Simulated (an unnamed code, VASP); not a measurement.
ScAl3As4 in VASP and in the unnamed code

```
Sc Al As
1.0
     4.00858    0.00000    0.00000
    -2.00429    3.47154    0.00000
     0.00000    0.00000   13.41199
Sc Al As
1 3 4
Direct
  0.00000 0.00000 0.08572
  0.00000 0.00000 0.31813
  0.66667 0.33333 0.56521
  0.33333 0.66667 0.81230
  0.66667 0.33333 0.23878
  0.00000 0.00000 0.50102
  0.66667 0.33333 0.74812
  0.33333 0.66667 0.99373
```

Alike in both runs: task single point; functional r2SCAN; k mesh 12 × 12 × 2; occupations gaussian, width 0.02 eV; no spin polarisation.

```csv
,VASP,unnamed code
version,VASP 6.6.1,unnamed code
potentials or method,"VASP PAW PBE potentials, release 64 (Sc_sv, Al, As)","scalar-relativistic, plane waves, PAW"
plane-wave cutoff (eV),520,500
valence electrons in the cell,40,80
```

VASP gave:

- gap on the k mesh at the Fermi level (eV): 1.12
- least direct gap on the mesh (eV): 1.30
- pressure (GPa): -1.6
- traceless stress, the component that is largest in VASP (GPa): -0.16
- rms of the force components (eV/Å): 0.045

Task: Estimate the unnamed code's values.

Result: gap on the k mesh at the Fermi level (eV): 1.12; least direct gap on the mesh (eV): 1.30; pressure (GPa): -1.6; traceless stress, the component that is largest in VASP (GPa): -0.15; rms of the force components (eV/Å): 0.044.

VASP's potentials were made for PBE, not for r2SCAN. Atom by atom the forces differ by 0.010 eV/Å (rms over components). The functional is the same, so the differences come from potentials, cutoffs and numerics. VASP's potentials hold 40 valence electrons a cell and the unnamed code's 80, so a difference there can come from the potentials and not from the codes.

How long it took:

|  | VASP | unnamed code |
| --- | --- | --- |
| wall time | not given | 13 min |
| run on | 1 core | 1 thread |
| processor | AMD EPYC 9R14 (Zen 4) | Arm Neoverse N1 |
| launch command | `mpirun -np 1 vasp_std > vasp.out` | `dft run input.yaml --threads 1 --pin off --max-ram 2560MiB --backend cpu --events-out ev --progress --plain --runs-dir out` |

Each time is that of a single run on a shared host, so it is rough. A run may also have computed things that aren't shown. The unnamed code was a development build.
